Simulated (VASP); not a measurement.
# WS2 (P6_3/mmc) in VASP: further runs, part 2 of 2

VASP 6.6.1. Earlier steps stand in the parts before.

**5. Single point, PBEsol**

This run uses another cell than the first one, of 18.24 Å³/atom, 1.006 times its volume.

Contents of INCAR:

```
SYSTEM = WS2
ALGO = Normal ; EDIFF = 1E-6
ENCUT = 520 ; GGA = PS
ISIF = 2 ; ISMEAR = 0
LASPH = .TRUE. ; LCHARG = .TRUE.
LELF = .TRUE. ; LREAL = .FALSE.
LVHAR = .TRUE. ; LWAVE = .FALSE.
NBANDS = 35 ; NELM = 100
PREC = Accurate ; SIGMA = 0.1
```

Contents of KPOINTS:

```
k-points
0
G
  6 6 2
  0 0 0
```

Contents of POSCAR:

```
WS2
1.0
    3.1799996605      0.0000000000      0.0000000000
   -1.5899998303      2.7539604900      0.0000000000
    0.0000000000      0.0000000000     12.5000000000
W S
2 4
Direct
    0.3333333333      0.6666666667      0.2500000000
    0.6666666667      0.3333333333      0.7500000000
    0.3333333333      0.6666666667      0.6200000000
    0.6666666667      0.3333333333      0.1200000000
    0.3333333333      0.6666666667      0.8800000000
    0.6666666667      0.3333333333      0.3800000000
```

Potentials or basis: VASP PAW PBE potentials, release 64 (W_sv, S).

On the command line:

```console
> cat potpaw_PBE.64/W_sv/POTCAR potpaw_PBE.64/S/POTCAR > POTCAR
> mpirun -np 1 vasp_std > vasp.out
```

OUTCAR:

```text
SYSTEM = WS2
   EDIFF = 1E-6
   ENCUT = 520
   GGA = PS
   ISIF = 2
   ISMEAR = 0
   LASPH = .TRUE.
   LREAL = .FALSE.
   NELM = 100
   PREC = Accurate

 ion  position               nearest neighbor table
   1  0.333  0.667  0.250-   4 2.45   6 2.45   4 2.45   6 2.45   4 2.45   6 2.45
   2  0.667  0.333  0.750-   3 2.45   5 2.45   3 2.45   5 2.45   3 2.45   5 2.45
   3  0.333  0.667  0.620-   2 2.45   2 2.45   2 2.45
   4  0.667  0.333  0.120-   1 2.45   1 2.45   1 2.45
   5  0.333  0.667  0.880-   2 2.45   2 2.45   2 2.45
   6  0.667  0.333  0.380-   1 2.45   1 2.45   1 2.45

  LATTYP: Found a hexagonal cell.
 ALAT       =     3.1799996605
 C/A-ratio  =     3.9308180297

  Lattice vectors:

 A1 = (   3.1799996605,   0.0000000000,   0.0000000000)
 A2 = (  -1.5899998303,   2.7539604900,   0.0000000000)
 A3 = (   0.0000000000,   0.0000000000,  12.5000000000)

Analysis of symmetry for initial positions (statically):
=====================================================================
 Subroutine PRICEL returns:
 Original cell was already a primitive cell.

 Routine SETGRP: Setting up the symmetry group for a
 hexagonal supercell.

 Subroutine GETGRP returns: Found 24 space group operations
 (whereof 12 operations were pure point group operations)
 out of a pool of 24 trial point group operations.

The static configuration has the point symmetry D_3d.
 The point group associated with its full space group is D_6h.

Analysis of symmetry for dynamics (positions and initial velocities):
=====================================================================
 Subroutine PRICEL returns:
 Original cell was already a primitive cell.

 Routine SETGRP: Setting up the symmetry group for a
[... 120 lines left out ...]
   EFERMI_NEDOS =   21; number of points for ismear=-14 and -15
   IALGO  =     38    algorithm
   IMIX   =      4    mixing-type and parameters
     AMIX     =   0.40;   BMIX     =  1.00
     AMIX_MAG =   1.60;   BMIX_MAG =  1.00
  volume/ion in A,a.u.               =      18.24       123.12
  Fermi-wavevector in a.u.,A,eV,Ry     =   1.277353  2.413848 22.199692  1.631631
  Thomas-Fermi vector in A             =   2.409958
   LORBIT       =      0    0 simple, 1 ext, 2 COOP (PROOUT), +10 PAW based schemes
   GGA     = PS    functional components
   LHFCALC =     F    Hartree Fock is set to
   AEXX    =    0.0000 exact exchange contribution
   IVDW    =     0    specifies the selected vdW correction
   LEPSILON=     F    determine dielectric tensor
   LRPA    =     F    only Hartree local field effects (RPA)
 non-spin polarized calculation
 Gauss-broadening in eV      SIGMA  =   0.10
  energy-cutoff  :      520.00
  volume of cell :      109.47
 maximum number of plane-waves:      2976
 NGX is ok and might be reduce to    24
   NGX = 11   NGY = 11   NGZ = 47

 number of electron      52.0000006 magnetization

 Free energy of the ion-electron system (eV)
  ---------------------------------------------------
  ext. energy  EPLUGINS =         0.00000000
  ---------------------------------------------------
  free energy    TOTEN  =       -50.34588671 eV

  energy without entropy =      -50.34588671  energy(sigma->0) =      -50.34588671

 E-fermi :   7.3221     XC(G=0): -11.0261

 val. band max:        6.8614402196   @ k =   0.0000   0.0000   0.0000
 cond. band min:       7.8276779713   @ k =   0.1667   0.1667   0.0000
 fundamental gap:      0.9662377516
 Fermi energy:         7.3221132561

 k-point     1 :       0.0000    0.0000    0.0000
  band No.  band energies     occupation
      1     -67.6153      2.00000
      2     -67.6153      2.00000
      3     -31.8383      2.00000
      4     -31.8382      2.00000
      5     -31.6633      2.00000
      6     -31.6633      2.00000
[... 521 lines left out ...]
     34      11.5192      0.00000
     35      13.1690      0.00000

------------------------ aborting loop because EDIFF is reached ----------------------------------------

  FORCE on cell =-STRESS in cart. coord.  units (eV):
  Direction    XX          YY          ZZ          XY          YZ          ZX
  --------------------------------------------------------------------------------------
  -------------------------------------------------------------------------------------
  Total       -4.8200981     -4.8200981     -7.8753011      0.0000000      0.0000000      0.0000000
  in kB      -70.5458822    -70.5458822   -115.2611526      0.0000000      0.0000000      0.0000000
  external PRESSURE =     -85.4509724 kB  Pullay stress =       0.0000000 kB

 VOLUME and BASIS-vectors are now :
 -----------------------------------------------------------------------------
  energy-cutoff  :      520.00
  volume of cell :      109.47
      direct lattice vectors                 reciprocal lattice vectors
     3.179999661  0.000000000  0.000000000     0.314465442  0.181556708  0.000000000
    -1.589999830  2.753960490  0.000000000     0.000000000  0.363113416  0.000000000
     0.000000000  0.000000000 12.500000000     0.000000000  0.000000000  0.080000000

 POSITION                                       TOTAL-FORCE (eV/Angst)
 -----------------------------------------------------------------------------------
     -0.00000      1.83597      3.12500        -0.000000     -0.000000      0.000000
      1.59000      0.91799      9.37500         0.000000      0.000000      0.000000
     -0.00000      1.83597      7.75000         0.000000     -0.000000      1.282937
      1.59000      0.91799      1.50000        -0.000000      0.000000      1.282937
     -0.00000      1.83597     11.00000         0.000000     -0.000000     -1.282937
      1.59000      0.91799      4.75000        -0.000000      0.000000     -1.282937
 -----------------------------------------------------------------------------------
    total drift:                               -0.000000      0.000000     -0.000000

  FREE ENERGIE OF THE ION-ELECTRON SYSTEM (eV)
  ---------------------------------------------------
  free  energy   TOTEN  =       -50.3458867142 eV

  energy  without entropy=      -50.3458867142  energy(sigma->0) =      -50.34588671
```

Wall time 24 s (1 thread of Intel Xeon 6975P-C (Granite Rapids), shared host); peak memory 0.23 GiB.

What came out:

- Free energy: -50.3459 eV
- Pressure: -8.5 GPa
- Largest force: 1.283 eV/Å
- Band gap on the k mesh: 0.97 eV, indirect (least direct gap 1.85 eV)

Forces on the atoms (eV/Å):
```
W    0.000  0.000  0.000
W    0.000  0.000  0.000
S    0.000  0.000  1.283
S    0.000  0.000  1.283
S    0.000  0.000 -1.283
S    0.000  0.000 -1.283
```

Stress tensor (GPa, compression positive):
```
 -7.05   0.00   0.00
  0.00  -7.05   0.00
  0.00   0.00 -11.53
```

Levels at points of the mesh, in eV from the valence-band top:
```tsv
k point	band 24	band 25	band 26	band 27	band 28	band 29
(0.00, 0.00, 0.00)	-1.38	-1.17	0.00	2.33	2.33	2.40
(0.50, 0.00, 0.00)	-1.52	-1.43	-1.34	2.44	2.48	2.58
(0.00, 0.00, 0.50)	-1.81	-0.29	-0.29	2.37	2.37	2.37
(0.50, 0.00, 0.50)	-1.55	-1.42	-1.42	2.46	2.46	2.79
```

Caveat: the PAW data sets were made with another functional, which shifts forces and pressure a little; spin-orbit coupling is left out, which moves the levels of the heavy elements; this functional lacks dispersion, which binds the layers, so the pressure and a relaxed spacing across them are unreliable. A k mesh can miss the band edges.

**6. The runs side by side**

```tsv
task	cell	k mesh	cutoff (eV)	smearing	gap on the mesh (eV)	pressure (GPa)	largest force (eV/Å)
single point	a = 3.146, b = 3.146, c = 12.696 Å, angles 90.0, 90.0, 120.0°, 6 atoms	12 × 12 × 2	520	gaussian 0.02 eV	1.12	0.2	0.03
relaxation of cell and atoms	relaxed from a = 3.142, b = 3.142, c = 12.597 Å, angles 90.0, 90.0, 120.0°, 6 atoms	12 × 12 × 2	600	gaussian 0.02 eV	1.12	0.0	-
single point	a = 3.180, b = 3.180, c = 12.500 Å, angles 90.0, 90.0, 120.0°, 6 atoms	6 × 6 × 2	520	gaussian 0.1 eV	0.97	-8.5	1.28
```

Alike in all rows: level PBEsol; potentials or basis VASP PAW PBE potentials, release 64 (W_sv, S); no spin polarisation.

Caveats: the PAW data sets were made with another functional, which shifts forces and pressure a little; spin-orbit coupling is left out, which moves the levels of the heavy elements; this functional lacks dispersion, which binds the layers, so the pressure and a relaxed spacing across them are unreliable.

Absolute energies hang on the potentials; compare differences alone.
